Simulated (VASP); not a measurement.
# In8SiSb8Cl4 in VASP: single point with PBE+D3(BJ)

Aim: the single point of In8SiSb8Cl4 with PBE+D3(BJ).

Program: VASP 6.6.1. These are calculated values, not measurements. Logs are shortened: lines on timing, memory, paths and dates and some standing lists are left out, and cuts for length are marked.

## Step 1: The cell of the first run

The cell holds a slab with vacuum, 21 atoms: a = 9.137 Å, b = 9.137 Å, c = 20.663 Å, α = 90.00°, β = 90.00°, γ = 60.00°.

## Step 2: Single point, PBE+D3(BJ)

INCAR reads:

```
SYSTEM = In8SiSb8Cl4
PREC = Accurate
ENCUT = 520
EDIFF = 1E-7
ISMEAR = -1
SIGMA = 0.05
LREAL = Auto
LASPH = .True.
NELM = 100
ALGO = Normal
ISIF = 2
LWAVE = .False.
LCHARG = .False.
GGA = PE
IVDW = 12
NBANDS = 104
```

KPOINTS reads:

```
regular mesh
0
Gamma
  2 2 1
  0 0 0
```

POSCAR reads:

```
In8SiSb8Cl4
1.0
    9.1372340000      0.0000000000      0.0000000000
    4.5686170000      7.9130770000      0.0000000000
    0.0000000000      0.0000000000     20.6628250000
In Sb Si Cl
8 8 1 4
Direct
    0.0000000000      0.0000000000      0.0483960930
    0.9999977814      0.4999951346      0.0483960930
    0.4999981395      0.0000000000      0.0483960930
    0.4999996419      0.4999951346      0.0483960930
    0.6833637156      0.6689433200      0.2224284434
    0.7379186425      0.1306445015      0.2321899353
    0.1803465028      0.6409011311      0.2210152774
    0.2110881658      0.1227588206      0.2244707585
    0.1660822342      0.1645504018      0.0770610989
    0.1652876100      0.6694867243      0.0730732608
    0.6720503345      0.1625916189      0.0726280167
    0.6674811900      0.6675911280      0.0716649345
    0.8579530793      0.8093438242      0.2868097658
    0.8701698797      0.3380353812      0.2701179534
    0.3573247608      0.7980839817      0.2828558051
    0.3824440759      0.2991756557      0.1740662276
    0.5338366833      0.3145173489      0.4941241094
    0.4982732215      0.1875755790      0.4194682963
    0.6561760716      0.4279119235      0.4522614889
    0.3130005106      0.4752512834      0.5416732707
    0.6765703604      0.1476416822      0.5665101456
```

Potentials or basis: VASP PAW PBE potentials, release 64 (In_d, Sb, Si, Cl).

Command:

```bash
> cat potpaw_PBE.64/In_d/POTCAR potpaw_PBE.64/Sb/POTCAR potpaw_PBE.64/Si/POTCAR potpaw_PBE.64/Cl/POTCAR > POTCAR
> mpirun -np 1 vasp_std > vasp.out
```

OUTCAR:

```text
SYSTEM = In8SiSb8Cl4
   PREC = Accurate
   ENCUT = 520
   EDIFF = 1E-7
   ISMEAR = -1
   LREAL = Auto
   LASPH = .True.
   NELM = 100
   ISIF = 2
   GGA = PE
   IVDW = 12
 IVDW          = 12

 ion  position               nearest neighbor table
   1  0.000  0.000  0.048-  11 2.64  10 2.66   9 2.68
   2  1.000  0.500  0.048-  12 2.67  10 2.70   9 2.72
   3  0.500  0.000  0.048-  12 2.67  11 2.70   9 2.71  16 3.53
   4  0.500  0.500  0.048-  12 2.69  10 2.70  11 2.72  16 3.64
   5  0.683  0.669  0.222-  14 2.80  13 2.83  15 2.88  12 3.12
   6  0.738  0.131  0.232-  13 2.81  14 2.82  16 3.06  11 3.34
   7  0.180  0.641  0.221-  16 2.89  13 2.89  15 2.94  10 3.07
   8  0.211  0.123  0.224-  15 2.84  14 2.89  16 2.94   9 3.07
   9  0.166  0.165  0.077-   1 2.68   3 2.71   2 2.72   8 3.07  16 3.45
  10  0.165  0.669  0.073-   1 2.66   4 2.70   2 2.70   7 3.07  16 3.61
  11  0.672  0.163  0.073-   1 2.64   3 2.70   4 2.72  16 3.11   6 3.34
  12  0.667  0.668  0.072-   3 2.67   2 2.67   4 2.69   5 3.12
  13  0.858  0.809  0.287-   6 2.81   5 2.83   7 2.89
  14  0.870  0.338  0.270-   5 2.80   6 2.82   8 2.89
  15  0.357  0.798  0.283-   8 2.84   5 2.88   7 2.94
  16  0.382  0.299  0.174-   7 2.89   8 2.94   6 3.06  11 3.11   9 3.45   3 3.53  10 3.61   4 3.64

  17  0.534  0.315  0.494-  18 2.05  19 2.06  20 2.06  21 2.07
  18  0.498  0.188  0.419-  17 2.05
  19  0.656  0.428  0.452-  17 2.06
  20  0.313  0.475  0.542-  17 2.06
  21  0.677  0.148  0.567-  17 2.07

  LATTYP: Found a hexagonal cell.
 ALAT       =     9.1372342041
 C/A-ratio  =     2.2613872577

  Lattice vectors:

 A1 = (  -4.5686170000,  -7.9130770000,   0.0000000000)
 A2 = (   9.1372340000,   0.0000000000,   0.0000000000)
 A3 = (   0.0000000000,   0.0000000000,  20.6628250000)

Analysis of symmetry for initial positions (statically):
=====================================================================
 Subroutine PRICEL returns:
 Original cell was already a primitive cell.

 Routine SETGRP: Setting up the symmetry group for a
 hexagonal supercell.

 Subroutine GETGRP returns: Found  1 space group operations
 (whereof  1 operations were pure point group operations)
 out of a pool of 24 trial point group operations.

The static configuration has the point symmetry C_1 .

Analysis of symmetry for dynamics (positions and initial velocities):
=====================================================================
 Subroutine PRICEL returns:
 Original cell was already a primitive cell.

 Routine SETGRP: Setting up the symmetry group for a
 hexagonal supercell.

 Subroutine GETGRP returns: Found  1 space group operations
 (whereof  1 operations were pure point group operations)
 out of a pool of 24 trial point group operations.

The dynamic configuration has the point symmetry C_1 .

 Subroutine INISYM returns: Found  1 space group operations
 (whereof  1 operations are pure point group operations),
 and found     1 'primitive' translations

----------------------------------------------------------------------------------------

                                     Primitive cell

  volume of cell :    1493.9974

  direct lattice vectors                    reciprocal lattice vectors
     9.137234000  0.000000000  0.000000000     0.109442310 -0.063186546  0.000000000
     4.568617000  7.913077000  0.000000000     0.000000000  0.126373091  0.000000000
     0.000000000  0.000000000 20.662825000     0.000000000  0.000000000  0.048396093

  length of vectors
     9.137234000  9.137234204 20.662825000     0.126373094  0.126373091  0.048396093

  position of ions in fractional coordinates (direct lattice)
     0.000000000  0.000000000  0.048396093
     0.999997781  0.499995135  0.048396093
     0.499998140  0.000000000  0.048396093
     0.499999642  0.499995135  0.048396093
     0.683363716  0.668943320  0.222428443
     0.737918642  0.130644502  0.232189935
[... 13 lines left out ...]
     0.313000511  0.475251283  0.541673271
     0.676570360  0.147641682  0.566510146

  ion indices of the primitive-cell ions
   primitive index   ion index
                 1           1
                 2           2
                 3           3
                 4           4
                 5           5
                 6           6
[... 13 lines left out ...]
                20          20
                21          21

----------------------------------------------------------------------------------------

 KPOINTS: regular mesh

Automatic generation of k-mesh.
 Grid dimensions read from file:
 generate k-points for:    2    2    1

 Generating k-lattice:

  Cartesian coordinates                     Fractional coordinates (reciprocal lattice)
     0.054721155 -0.031593273  0.000000000     0.500000000  0.000000000  0.000000000
     0.000000000  0.063186546  0.000000000     0.000000000  0.500000000  0.000000000
     0.000000000  0.000000000  0.048396093     0.000000000  0.000000000  1.000000000

  Length of vectors
     0.063186547  0.063186546  0.048396093

  Shift w.r.t. Gamma in fractional coordinates (k-lattice)
     0.000000000  0.000000000  0.000000000

 Subroutine IBZKPT returns following result:
 ===========================================

 Found      4 irreducible k-points:

 Following reciprocal coordinates:
            Coordinates               Weight
  0.000000  0.000000  0.000000      1.000000
  0.500000 -0.000000  0.000000      1.000000
  0.500000  0.500000  0.000000      1.000000
  0.000000  0.500000  0.000000      1.000000
   k-points           NKPTS =      4   k-points in BZ     NKDIM =      4   number of bands    NBANDS=    104
   number of dos      NEDOS =    301   number of ions     NIONS =     21
   total plane-waves  NPLWV = 784000
   dimension x,y,z NGX =    70 NGY =   70 NGZ =  160
   dimension x,y,z NGXF=   140 NGYF=  140 NGZF=  320
   ions per type =               8   8   1   4
   NGX,Y,Z   is equivalent  to a cutoff of  12.74, 12.74, 12.87 a.u.
   NGXF,Y,Z  is equivalent  to a cutoff of  25.47, 25.47, 25.75 a.u.
 SYSTEM =  In8SiSb8Cl4
   PREC   = accura    normal or accurate (medium, high low for compatibility)
   ISTART =      0    job   : 0-new  1-cont  2-samecut
   ICHARG =      2    charge: 1-file 2-atom 10-const
   ISPIN  =      1    spin polarized calculation?
   LNONCOLLINEAR =      F non collinear calculations
   LSORBIT =      F    spin-orbit coupling
   LASPH  =      T    aspherical Exc in radial PAW
   ENCUT  =  520.0 eV  38.22 Ry    6.18 a.u.  16.99 16.99 38.42*2*pi/ulx,y,z
   NELM   =    100;   NELMIN=  2; NELMDL= -5     # of ELM steps
   EDIFF  = 0.1E-06   stopping-criterion for ELM
   LREAL  =      T    real-space projection
   EDIFFG = 0.1E-05   stopping-criterion for IOM
   NSW    =      0    number of steps for IOM
   IBRION =     -1    ionic relax: 0-MD 1-quasi-New 2-CG
   NFREE  =      0    steps in history (QN), initial steepest desc. (CG)
   ISIF   =      2    stress and relaxation
   ISYM   =      2    0-nonsym 1-usesym 2-fastsym
   POTIM  = 0.5000    time-step for ionic-motion
   TEBEG  =    0.0;   TEEND  =   0.0 temperature during run
   PSTRESS=    0.0 pullay stress
   NELECT =     176.0000    total number of electrons
   NUPDOWN=      -1.0000    fix difference up-down
   EMIN   =  10.00;   EMAX   =-10.00  energy-range for DOS
   EFERMI =   0.00;   METHOD = LEGACY
   ISMEAR =    -1;   SIGMA  =   0.05  broadening in eV -4-tet -1-fermi 0-gaus
   EFERMI_NEDOS =   21; number of points for ismear=-14 and -15
   IALGO  =     38    algorithm
   IMIX   =      4    mixing-type and parameters
     AMIX     =   0.40;   BMIX     =  1.00
     AMIX_MAG =   1.60;   BMIX_MAG =  1.00
  volume/ion in A,a.u.               =      71.14       480.09
  Fermi-wavevector in a.u.,A,eV,Ry     =   0.802532  1.516566  8.762939  0.644058
  Thomas-Fermi vector in A             =   1.910228
   LORBIT       =      0    0 simple, 1 ext, 2 COOP (PROOUT), +10 PAW based schemes
   GGA     = PE    functional components
   LHFCALC =     F    Hartree Fock is set to
   AEXX    =    0.0000 exact exchange contribution
   IVDW    =    12    specifies the selected vdW correction
   LEPSILON=     F    determine dielectric tensor
   LRPA    =     F    only Hartree local field effects (RPA)
 non-spin polarized calculation
  energy-cutoff  :      520.00
  volume of cell :     1494.00
 maximum number of plane-waves:     40250
 NGX is ok and might be reduce to    70

 number of electron     176.0000015 magnetization

 Free energy of the ion-electron system (eV)
  ---------------------------------------------------
  ext. energy  EPLUGINS =         0.00000000
  ---------------------------------------------------
  free energy    TOTEN  =       -68.05875501 eV

  energy without entropy =      -68.03346547  energy(sigma->0) =      -68.04611024

 E-fermi :   0.0017     XC(G=0):  -4.6707

 val. band max:       -0.0945035291   @ k =   0.0000   0.5000   0.0000
 cond. band min:       0.0845444949   @ k =   0.0000   0.0000   0.0000
 fundamental gap:      0.1790480240
 Fermi energy:         0.0016638548

 k-point     1 :       0.0000    0.0000    0.0000
  band No.  band energies     occupation
      1     -17.9491      2.00000
      2     -16.9615      2.00000
      3     -16.8177      2.00000
      4     -16.7607      2.00000
      5     -15.4290      2.00000
      6     -15.4013      2.00000
[... 92 lines left out ...]
     99       1.8641      0.00000
    100       2.0045      0.00000

 k-point     2 :       0.5000   -0.0000    0.0000
  band No.  band energies     occupation
      1     -17.9491      2.00000
      2     -16.9614      2.00000
      3     -16.8177      2.00000
      4     -16.7608      2.00000
      5     -15.4217      2.00000
      6     -15.3995      2.00000
[... 92 lines left out ...]
     99       2.3975      0.00000
    100       2.8003      0.00000

 k-point     3 :       0.5000    0.5000    0.0000
  band No.  band energies     occupation
      1     -17.9491      2.00000
      2     -16.9615      2.00000
      3     -16.8178      2.00000
      4     -16.7607      2.00000
      5     -15.4232      2.00000
      6     -15.3988      2.00000
[... 92 lines left out ...]
     99       2.3792      0.00000
    100       2.7568      0.00000

 k-point     4 :       0.0000    0.5000    0.0000
  band No.  band energies     occupation
      1     -17.9491      2.00000
      2     -16.9614      2.00000
      3     -16.8178      2.00000
      4     -16.7608      2.00000
      5     -15.4251      2.00000
      6     -15.3989      2.00000
[... 92 lines left out ...]
     99       2.4218      0.00000
    100       2.6087      0.00000
 [bands above 100 left out]

------------------------ aborting loop because EDIFF is reached ----------------------------------------

 Edisp (eV)   -4.15590

 E8    (eV) :    -2.0121

  FORCE on cell =-STRESS in cart. coord.  units (eV):
  Direction    XX          YY          ZZ          XY          YZ          ZX
  --------------------------------------------------------------------------------------
  -------------------------------------------------------------------------------------
  Total      12.46685    13.46852    -3.40379    -0.45230     0.26370     0.30713
  in kB      13.36958    14.44377    -3.65026    -0.48505     0.28279     0.32937
  external pressure =        8.05 kB  Pullay stress =        0.00 kB

 VOLUME and BASIS-vectors are now :
 -----------------------------------------------------------------------------
  energy-cutoff  :      520.00
  volume of cell :     1494.00
      direct lattice vectors                 reciprocal lattice vectors
     9.137234000  0.000000000  0.000000000     0.109442310 -0.063186546  0.000000000
     4.568617000  7.913077000  0.000000000     0.000000000  0.126373091  0.000000000
     0.000000000  0.000000000 20.662825000     0.000000000  0.000000000  0.048396093

 POSITION                                       TOTAL-FORCE (eV/Angst)
 -----------------------------------------------------------------------------------
      0.00000      0.00000      1.00000         0.220921      0.042989     -0.863313
     11.42150      3.95650      1.00000         0.157203     -0.223767     -0.135810
      4.56860      0.00000      1.00000        -0.082568      0.219837     -0.272425
      6.85290      3.95650      1.00000        -0.025388     -0.166179     -0.123265
      9.30020      5.29340      4.59600        -0.247907      0.024570     -0.121186
      7.33940      1.03380      4.79770        -0.187629      0.297382     -0.267181
[... 13 lines left out ...]
      5.03120      3.76070     11.19250         0.253210     -0.021587     -0.509428
      6.85650      1.16830     11.70570         0.080222      0.180082     -0.489636
 -----------------------------------------------------------------------------------
    total drift:                               -0.004327     -0.030370     -0.010930

  FREE ENERGIE OF THE ION-ELECTRON SYSTEM (eV)
  ---------------------------------------------------
  free  energy   TOTEN  =       -72.2146521331 eV

  energy  without entropy=      -72.1893625978  energy(sigma->0) =      -72.20200737
```

Wall time 67 min (1 thread of Intel Xeon 8259CL, shared host); peak memory 1.5 GiB.

What came out:

- Free energy: -72.2147 eV
- Largest force: 1.233 eV/Å
- Band gap on the k mesh: 0.18 eV (least direct gap 0.33 eV)
- Dispersion energy per atom: -0.198 eV

Forces in eV/Å, atoms in the order of the input:
```
In   0.221  0.043 -0.863
In   0.157 -0.224 -0.136
In  -0.083  0.220 -0.272
In  -0.025 -0.166 -0.123
In  -0.248  0.025 -0.121
In  -0.188  0.297 -0.267
In   0.288  0.248  0.228
In  -0.126  0.050  0.091
Sb  -0.232 -0.015  0.177
Sb  -0.107  0.147  0.292
Sb   0.248 -0.045  0.117
Sb  -0.028 -0.063  0.414
Sb   0.190 -0.029 -0.218
Sb   0.023 -0.422  0.004
Sb  -0.061  0.037 -0.424
Sb  -0.017 -0.115  1.227
Si   0.135 -0.234  0.150
Cl  -0.061  0.142  0.295
Cl  -0.421 -0.055  0.429
Cl   0.253 -0.022 -0.509
Cl   0.080  0.180 -0.490
```

Levels at points of the mesh, in eV from the valence-band top:
```
           k point  band 84  band 85  band 86  band 87  band 88  band 89  band 90  band 91  band 92  band 93
(0.00, 0.00, 0.00)    -0.97    -0.76    -0.60    -0.28    -0.15     0.18     0.49     0.57     0.63     0.92
(0.50, 0.00, 0.00)    -0.93    -0.74    -0.51    -0.39    -0.19     0.55     0.69     0.73     1.18     1.23
(0.50, 0.50, 0.00)    -1.03    -0.61    -0.49    -0.47    -0.09     0.52     0.67     0.80     1.23     1.40
(0.00, 0.50, 0.00)    -0.82    -0.74    -0.52    -0.47     0.00     0.47     0.76     0.81     1.22     1.41
```

Caveat: there is no dipole correction, which matters where the two faces differ; semilocal functionals underestimate gaps, and a narrow one can read as zero; spin-orbit coupling is left out, which moves the levels of the heavy elements.
